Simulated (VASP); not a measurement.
# Zr3Si (Fm-3m) in VASP: a series of runs, part 2 of 2

VASP 6.6.1.

**4. Single point, PBE, collinear spin**

This run uses another cell than the first one, of 19.86 Å³/atom.

The input, INCAR:

```
PREC = Accurate
ENCUT = 500
EDIFF = 1E-6
ISMEAR = 0
SIGMA = 0.1
LREAL = F
LASPH = T
NELM = 200
ALGO = Normal
ISIF = 2
LWAVE = F
LCHARG = F
ISPIN = 2
MAGMOM = 1 1 1 0
LORBIT = 11
LMAXMIX = 4
GGA = PE
NBANDS = 32
GGA_COMPAT = F
```

The input, KPOINTS:

```
regular mesh
0
Gamma
  4 4 4
```

The input, POSCAR:

```
Zr3Si
1.0
    0.0000000000      3.4120517157      3.4120517157
    3.4120517157      0.0000000000      3.4120517157
    3.4120517157      3.4120517157      0.0000000000
Zr Si
3 1
Direct
    0.5000000000      0.5000000000      0.5000000000
    0.7500000000      0.7500000000      0.7500000000
    0.2500000000      0.2500000000      0.2500000000
    0.0000000000      0.0000000000      0.0000000000
```

Potentials or basis: VASP PAW PBE potentials, release 64 (Zr_sv, Si).

Launch:

```bash
> cat potpaw_PBE.64/Zr_sv/POTCAR potpaw_PBE.64/Si/POTCAR > POTCAR
> mpirun -np 1 vasp_std > vasp.out
```

OUTCAR:

```text
PREC = Accurate
   ENCUT = 500
   EDIFF = 1E-6
   ISMEAR = 0
   LREAL = F
   LASPH = T
   NELM = 200
   ISIF = 2
   ISPIN = 2
   LORBIT = 11
   GGA = PE

 ion  position               nearest neighbor table
   1  0.500  0.500  0.500-   3 2.95   3 2.95   3 2.95   2 2.95   3 2.95   2 2.95   2 2.95   2 2.95
                             4 3.41   4 3.41   4 3.41   4 3.41   4 3.41   4 3.41
   2  0.750  0.750  0.750-   1 2.95   1 2.95   1 2.95   1 2.95   4 2.95   4 2.95   4 2.95   4 2.95
                             3 3.41   3 3.41   3 3.41   3 3.41   3 3.41   3 3.41
   3  0.250  0.250  0.250-   4 2.95   4 2.95   4 2.95   1 2.95   4 2.95   1 2.95   1 2.95   1 2.95
                             2 3.41   2 3.41   2 3.41   2 3.41   2 3.41   2 3.41
   4  0.000  0.000  0.000-   2 2.95   2 2.95   2 2.95   2 2.95   3 2.95   3 2.95   3 2.95   3 2.95
                             1 3.41   1 3.41   1 3.41   1 3.41   1 3.41   1 3.41

  LATTYP: Found a face centered cubic cell.
 ALAT       =     6.8241034314

  Lattice vectors:

 A1 = (   0.0000000000,   3.4120517157,   3.4120517157)
 A2 = (   3.4120517157,   0.0000000000,   3.4120517157)
 A3 = (   3.4120517157,   3.4120517157,   0.0000000000)

Analysis of symmetry for initial positions (statically):
=====================================================================
 Subroutine PRICEL returns:
 Original cell was already a primitive cell.

 Routine SETGRP: Setting up the symmetry group for a
 face centered cubic supercell.

 Subroutine GETGRP returns: Found 48 space group operations
 (whereof 48 operations were pure point group operations)
 out of a pool of 48 trial point group operations.

The static configuration has the point symmetry O_h .

Analysis of symmetry for dynamics (positions and initial velocities):
=====================================================================
 Subroutine PRICEL returns:
 Original cell was already a primitive cell.

 Routine SETGRP: Setting up the symmetry group for a
 face centered cubic supercell.

 Subroutine GETGRP returns: Found 48 space group operations
 (whereof 48 operations were pure point group operations)
 out of a pool of 48 trial point group operations.

The dynamic configuration has the point symmetry O_h .

Analysis of structural, dynamic, and magnetic symmetry:
=====================================================================
 Subroutine PRICEL returns:
 Original cell was already a primitive cell.

 Routine SETGRP: Setting up the symmetry group for a
 face centered cubic supercell.

 Subroutine GETGRP returns: Found 48 space group operations
 (whereof 48 operations were pure point group operations)
 out of a pool of 48 trial point group operations.

The overall configuration has the point symmetry O_h .

 Subroutine INISYM returns: Found 48 space group operations
 (whereof 48 operations are pure point group operations),
 and found     1 'primitive' translations

----------------------------------------------------------------------------------------

                                     Primitive cell

  volume of cell :      79.4469

  direct lattice vectors                    reciprocal lattice vectors
     0.000000000  3.412051716  3.412051716    -0.146539397  0.146539397  0.146539397
     3.412051716  0.000000000  3.412051716     0.146539397 -0.146539397  0.146539397
     3.412051716  3.412051716  0.000000000     0.146539397  0.146539397 -0.146539397

  length of vectors
     4.825369812  4.825369812  4.825369812     0.253813680  0.253813680  0.253813680

[... 70 lines left out ...]
   NSW    =      0    number of steps for IOM
   IBRION =     -1    ionic relax: 0-MD 1-quasi-New 2-CG
   NFREE  =      0    steps in history (QN), initial steepest desc. (CG)
   ISIF   =      2    stress and relaxation
   ISYM   =      2    0-nonsym 1-usesym 2-fastsym
   POTIM  = 0.5000    time-step for ionic-motion
   TEBEG  =    0.0;   TEEND  =   0.0 temperature during run
   PSTRESS=    0.0 pullay stress
   NELECT =      40.0000    total number of electrons
   NUPDOWN=      -1.0000    fix difference up-down
   EMIN   =  10.00;   EMAX   =-10.00  energy-range for DOS
   EFERMI =   0.00;   METHOD = LEGACY
   ISMEAR =     0;   SIGMA  =   0.10  broadening in eV -4-tet -1-fermi 0-gaus
   EFERMI_NEDOS =   21; number of points for ismear=-14 and -15
   IALGO  =     38    algorithm
   IMIX   =      4    mixing-type and parameters
     AMIX     =   0.40;   BMIX     =  1.00
     AMIX_MAG =   1.60;   BMIX_MAG =  1.00
  volume/ion in A,a.u.               =      19.86       134.03
  Fermi-wavevector in a.u.,A,eV,Ry     =   1.302375  2.461131 23.077922  1.696179
  Thomas-Fermi vector in A             =   2.433447
   LORBIT       =     11    0 simple, 1 ext, 2 COOP (PROOUT), +10 PAW based schemes
   GGA     = PE    functional components
   LHFCALC =     F    Hartree Fock is set to
   AEXX    =    0.0000 exact exchange contribution
   IVDW    =     0    specifies the selected vdW correction
   LEPSILON=     F    determine dielectric tensor
   LRPA    =     F    only Hartree local field effects (RPA)
 spin polarized calculation
 Gauss-broadening in eV      SIGMA  =   0.10
  energy-cutoff  :      500.00
  volume of cell :       79.45
 maximum number of plane-waves:      2044
   NGX = 17   NGY = 17   NGZ = 17

 number of electron      40.0000000 magnetization       1.6262004

 Free energy of the ion-electron system (eV)
  ---------------------------------------------------
  ext. energy  EPLUGINS =         0.00000000
  ---------------------------------------------------
  free energy    TOTEN  =       -31.63828261 eV

  energy without entropy =      -31.61881528  energy(sigma->0) =      -31.62854894

 E-fermi :   9.7082     XC(G=0): -11.3597

 val. band max:        9.6581270698   @ k =   0.5000   0.2500   0.0000
 cond. band min:       9.7399317556   @ k =  -0.2500   0.2500   0.0000
 fundamental gap:      0.0818046858
 Fermi energy:         9.7081875393

 spin component 1

 k-point     1 :       0.0000    0.0000    0.0000
  band No.  band energies     occupation
      1     -38.9513      1.00000
      2     -38.8043      1.00000
      3     -38.4977      1.00000
      4     -17.1748      1.00000
      5     -17.1748      1.00000
      6     -17.1748      1.00000
[... 269 lines left out ...]
     31      15.2801      0.00000
     32      15.8814      0.00000
 Fermi energy:         9.7081875393

 spin component 2

 k-point     1 :       0.0000    0.0000    0.0000
  band No.  band energies     occupation
      1     -38.7870      1.00000
      2     -38.6688      1.00000
      3     -38.1875      1.00000
      4     -16.9203      1.00000
      5     -16.9203      1.00000
      6     -16.9203      1.00000
[... 269 lines left out ...]
     31      15.6237      0.00000
     32      16.0585      0.00000

------------------------ aborting loop because EDIFF is reached ----------------------------------------

  FORCE on cell =-STRESS in cart. coord.  units (eV):
  Direction    XX          YY          ZZ          XY          YZ          ZX
  --------------------------------------------------------------------------------------
  -------------------------------------------------------------------------------------
  Total        0.3942107      0.3942107      0.3942107      0.0000000      0.0000000     -0.0000000
  in kB        7.9499101      7.9499101      7.9499101      0.0000000      0.0000000     -0.0000000
  external PRESSURE =       7.9499101 kB  Pullay stress =       0.0000000 kB

 VOLUME and BASIS-vectors are now :
 -----------------------------------------------------------------------------
  energy-cutoff  :      500.00
  volume of cell :       79.45
      direct lattice vectors                 reciprocal lattice vectors
     0.000000000  3.412051716  3.412051716    -0.146539397  0.146539397  0.146539397
     3.412051716  0.000000000  3.412051716     0.146539397 -0.146539397  0.146539397
     3.412051716  3.412051716  0.000000000     0.146539397  0.146539397 -0.146539397

 POSITION                                       TOTAL-FORCE (eV/Angst)
 -----------------------------------------------------------------------------------
      3.41205      3.41205      3.41205        -0.000000     -0.000000     -0.000000
      5.11808      5.11808      5.11808         0.000000      0.000000      0.000000
      1.70603      1.70603      1.70603        -0.000000     -0.000000     -0.000000
      0.00000      0.00000      0.00000        -0.000000     -0.000000     -0.000000
 -----------------------------------------------------------------------------------
    total drift:                                0.000000      0.000000      0.000000

  FREE ENERGIE OF THE ION-ELECTRON SYSTEM (eV)
  ---------------------------------------------------
  free  energy   TOTEN  =       -31.6382826125 eV

  energy  without entropy=      -31.6188152772  energy(sigma->0) =      -31.62854894

 total charge

# of ion       s       p       d       tot
------------------------------------------
    1        2.248   5.920   1.937  10.105
    2        2.186   5.974   1.736   9.896
    3        2.186   5.974   1.736   9.896
    4        0.727   0.830   0.000   1.558
--------------------------------------------------
tot          7.347  18.699   5.409  31.454

 magnetization (x)

# of ion       s       p       d       tot
------------------------------------------
    1        0.010   0.018   0.576   0.605
    2        0.002   0.024   0.196   0.223
    3        0.002   0.024   0.196   0.223
    4       -0.000  -0.012   0.000  -0.013
--------------------------------------------------
tot          0.014   0.055   0.969   1.037
```

OSZICAR:

```text
N       E                     dE             d eps       ncg     rms          rms(c)
DAV:   1     0.354997029196E+03    0.35500E+03   -0.20021E+04  1032   0.117E+03
DAV:   2    -0.422314030094E+01   -0.35922E+03   -0.34895E+03  1152   0.361E+02
DAV:   3    -0.311945752802E+02   -0.26971E+02   -0.26343E+02  1936   0.704E+01
DAV:   4    -0.323885542757E+02   -0.11940E+01   -0.11911E+01  1240   0.148E+01
DAV:   5    -0.324430734952E+02   -0.54519E-01   -0.54515E-01  1560   0.251E+00    0.217E+01
DAV:   6    -0.316820439348E+02    0.76103E+00   -0.23819E+00  1248   0.829E+00    0.938E+00
DAV:   7    -0.316147817015E+02    0.67262E-01   -0.72828E-01  1488   0.414E+00    0.406E+00
DAV:   8    -0.316354409291E+02   -0.20659E-01   -0.65140E-02  1280   0.136E+00    0.182E+00
DAV:   9    -0.316361583985E+02   -0.71747E-03   -0.95615E-03  1272   0.572E-01    0.628E-01
DAV:  10    -0.316380545403E+02   -0.18961E-02   -0.37778E-03  1232   0.427E-01    0.208E-01
DAV:  11    -0.316382565955E+02   -0.20206E-03   -0.73713E-04  1304   0.180E-01    0.683E-02
DAV:  12    -0.316382823072E+02   -0.25712E-04   -0.89669E-05  1360   0.681E-02    0.306E-02
DAV:  13    -0.316382826125E+02   -0.30533E-06   -0.87827E-06  1440   0.183E-02
   1 F= -.31638283E+02 E0= -.31628549E+02  d E =-.194673E-01  mag=     1.6260
```

stdout:

```text
POSCAR found type information on POSCAR ZrSi
 POSCAR found :  2 types and       4 ions
 scaLAPACK will be used
 LDA part: xc-table for (Slater+PW92), standard interpolation
 POSCAR, INCAR and KPOINTS ok, starting setup
 FFT: planning ... GRIDC
 FFT: planning ... GRID_SOFT
 FFT: planning ... GRID
 WAVECAR not read
 entering main loop
```

Run time: 74 s. Hardware: 1 thread of Intel Xeon 8259CL, shared host; peak memory 0.24 GiB.

What came out:

```
Free energy                                           : -31.6383 eV
Pressure                                              : 0.8 GPa
Net moment                                            : 1.63 μB per cell
Site moments                                          : Zr +0.60, +0.22 (each value once); Si -0.01 μB
Valence electrons inside the program's atomic spheres : Zr 10.11, 9.90 (each value once); Si 1.56
```

Caveat: the k points lie up to 0.40 Å⁻¹ apart.

**5. Relaxation of cell and atoms, PBE**

The input, INCAR:

```
  PREC = Accurate
  ENCUT = 500
  EDIFF = 1E-7
  ISMEAR = 0
  SIGMA = 0.1
  LREAL = False
  LASPH = True
  NELM = 120
  ALGO = Normal
  ISIF = 3
  LWAVE = False
  LCHARG = False
  GGA = PE
  IBRION = 2
  NSW = 90
  EDIFFG = -0.04
  GGA_COMPAT = False
  NELMIN = 4
```

The input, KPOINTS:

```
Automatic mesh
0
Gamma
  6 6 6
```

The input, POSCAR:

```
Zr3Si
1.0
    0.0000000000      3.2261721400      3.2261721400
    3.2261721400      0.0000000000      3.2261721400
    3.2261721400      3.2261721400      0.0000000000
Zr Si
3 1
Direct
    0.5000000000      0.5000000000      0.5000000000
    0.7500000000      0.7500000000      0.7500000000
    0.2500000000      0.2500000000      0.2500000000
    0.0000000000      0.0000000000      0.0000000000
```

Potentials or basis: VASP PAW PBE potentials, release 64 (Zr_sv, Si).

Launch:

```bash
> cat potpaw_PBE.64/Zr_sv/POTCAR potpaw_PBE.64/Si/POTCAR > POTCAR
> mpirun -np 1 vasp_std > vasp.out
```

OUTCAR:

```text
PREC = Accurate
   ENCUT = 500
   EDIFF = 1E-7
   ISMEAR = 0
   LREAL = False
   LASPH = True
   NELM = 120
   ISIF = 3
   GGA = PE
   IBRION = 2
   NSW = 90
   EDIFFG = -0.04
   NELMIN = 4

 ion  position               nearest neighbor table
   1  0.500  0.500  0.500-   3 2.79   3 2.79   3 2.79   2 2.79   3 2.79   2 2.79   2 2.79   2 2.79
                             4 3.23   4 3.23   4 3.23   4 3.23   4 3.23   4 3.23
   2  0.750  0.750  0.750-   1 2.79   1 2.79   1 2.79   1 2.79   4 2.79   4 2.79   4 2.79   4 2.79
                             3 3.23   3 3.23   3 3.23   3 3.23   3 3.23   3 3.23
   3  0.250  0.250  0.250-   4 2.79   4 2.79   4 2.79   1 2.79   4 2.79   1 2.79   1 2.79   1 2.79
                             2 3.23   2 3.23   2 3.23   2 3.23   2 3.23   2 3.23
   4  0.000  0.000  0.000-   2 2.79   2 2.79   2 2.79   2 2.79   3 2.79   3 2.79   3 2.79   3 2.79
                             1 3.23   1 3.23   1 3.23   1 3.23   1 3.23   1 3.23

  LATTYP: Found a face centered cubic cell.
 ALAT       =     6.4523442800

  Lattice vectors:

 A1 = (   0.0000000000,   3.2261721400,   3.2261721400)
 A2 = (   3.2261721400,   0.0000000000,   3.2261721400)
 A3 = (   3.2261721400,   3.2261721400,   0.0000000000)

Analysis of symmetry for initial positions (statically):
=====================================================================
 Subroutine PRICEL returns:
 Original cell was already a primitive cell.

 Routine SETGRP: Setting up the symmetry group for a
 face centered cubic supercell.

 Subroutine GETGRP returns: Found 48 space group operations
 (whereof 48 operations were pure point group operations)
[... 149 lines left out ...]
   NGX = 17   NGY = 17   NGZ = 17

--------------------------------------- Ionic step        1  -------------------------------------------

 number of electron      39.9999999 magnetization

 Free energy of the ion-electron system (eV)
  ---------------------------------------------------
  ext. energy  EPLUGINS =         0.00000000
  ---------------------------------------------------
  free energy    TOTEN  =       -30.79362032 eV

  energy without entropy =      -30.77342852  energy(sigma->0) =      -30.78352442

 E-fermi :  11.7844     XC(G=0): -12.1602

 val. band max:       11.7605376947   @ k =  -0.3333   0.1667   0.0000
 cond. band min:      11.7906247481   @ k =  -0.3333   0.5000   0.1667
 fundamental gap:      0.0300870534
 Fermi energy:        11.7844131821

 k-point     1 :       0.0000    0.0000    0.0000
  band No.  band energies     occupation
      1     -36.5161      2.00000
      2     -36.1581      2.00000
      3     -35.8404      2.00000
      4     -14.8551      2.00000
      5     -14.8551      2.00000
      6     -14.8551      2.00000
[... 534 lines left out ...]
--------------------------------------- Ionic step        4  -------------------------------------------

 number of electron      40.0000001 magnetization

 Free energy of the ion-electron system (eV)
  ---------------------------------------------------
  ext. energy  EPLUGINS =         0.00000000
  ---------------------------------------------------
  free energy    TOTEN  =       -31.67180275 eV

  energy without entropy =      -31.63716123  energy(sigma->0) =      -31.65448199

 E-fermi :   9.6318     XC(G=0): -11.3536

 val. band max:        9.6178156070   @ k =  -0.3333   0.3333   0.0000
 cond. band min:       9.6367696119   @ k =   0.1667   0.0000   0.0000
 fundamental gap:      0.0189540049
 Fermi energy:         9.6317756360

 k-point     1 :       0.0000    0.0000    0.0000
  band No.  band energies     occupation
      1     -38.8930      2.00000
      2     -38.7670      2.00000
      3     -38.3558      2.00000
      4     -17.0574      2.00000
      5     -17.0574      2.00000
      6     -17.0574      2.00000
[... 452 lines left out ...]
  FREE ENERGIE OF THE ION-ELECTRON SYSTEM (eV)
  ---------------------------------------------------
  free  energy   TOTEN  =       -31.6718027461 eV

  energy  without entropy=      -31.6371612268  energy(sigma->0) =      -31.65448199

 reached required accuracy - stopping structural energy minimisation
```

It took 3.6 min on 1 thread of Intel Xeon 8259CL, shared host; peak memory 0.22 GiB.

Results:

* Free energy: -31.6718 eV
* Relaxed volume: 19.91 Å³/atom
* Relaxed cell: a = 4.829 Å, b = 4.829 Å, c = 4.829 Å, α = 60.00°, β = 60.00°, γ = 60.00°
* Space group after relaxing (to 0.1 Å): Fm-3m (No. 225)
* Energy gained by relaxing: 219.5 meV/atom
* Ionic steps: 4
* Pressure after relaxing: -0.1 GPa
* Band gap on the k mesh: zero (bands 20 and 21 overlap by 0.59 eV)

Step by step:
```tsv
step	energy change (eV)	largest force (eV/Å)	pressure (GPa)	volume (Å³)
1	0.0000	0.0000	26.08	67.16
2	0.1049	0.0000	-15.04	97.38
3	-0.8770	0.0000	-0.72	80.09
4	-0.8782	0.0000	-0.13	79.65
```

Final structure:
```
Zr Si
1.0
     0.00000    3.41493    3.41493
     3.41493    0.00000    3.41493
     3.41493    3.41493    0.00000
Zr Si
3 1
Direct
  0.50000 0.50000 0.50000
  0.75000 0.75000 0.75000
  0.25000 0.25000 0.25000
  0.00000 0.00000 0.00000
```

Levels at points of the mesh, in eV from the Fermi level:
```tsv
k point	band 18	band 19	band 20	band 21	band 22	band 23
(0.00, 0.00, 0.00)	-2.46	0.12	0.12	0.12	0.57	3.05
(0.50, 0.00, 0.00)	-0.65	-0.65	0.03	0.03	0.68	1.08
(0.50, 0.50, 0.00)	-1.69	-0.60	-0.47	-0.47	0.94	1.82
```

Caveat: the volume moved by over 15 % at a fixed basis, so the end points are rough.

**6. The runs side by side**

| task | spin | cell | k mesh | gap on the mesh (eV) | pressure (GPa) |
| --- | --- | --- | --- | --- | --- |
| single point | off | a = 4.562 Å, angles 60.0°, 4 atoms | 6 × 6 × 6 | none | 26.1 |
| single point | off | a = 4.825 Å, angles 60.0°, 4 atoms | 6 × 6 × 6 | none | 0.1 |
| single point | collinear | a = 4.825 Å, angles 60.0°, 4 atoms | 4 × 4 × 4 | none | 0.8 |
| relaxation of cell and atoms | off | relaxed from a = 4.562 Å, angles 60.0°, 4 atoms | 6 × 6 × 6 | none | -0.1 |

Alike in all rows: level PBE; potentials or basis VASP PAW PBE potentials, release 64 (Zr_sv, Si); cutoff (eV) 500; smearing gaussian 0.1 eV.

Caveats: some runs use coarse meshes; the cell stands under pressure (at least some runs); the volume moved by over 15 % at a fixed basis, so the end points are rough (at least some runs).

Total energies depend on the potentials used, so only differences within one code and one set of settings carry meaning.

The gap in the log of VASP goes by the Fermi energy; the results here count the filled bands.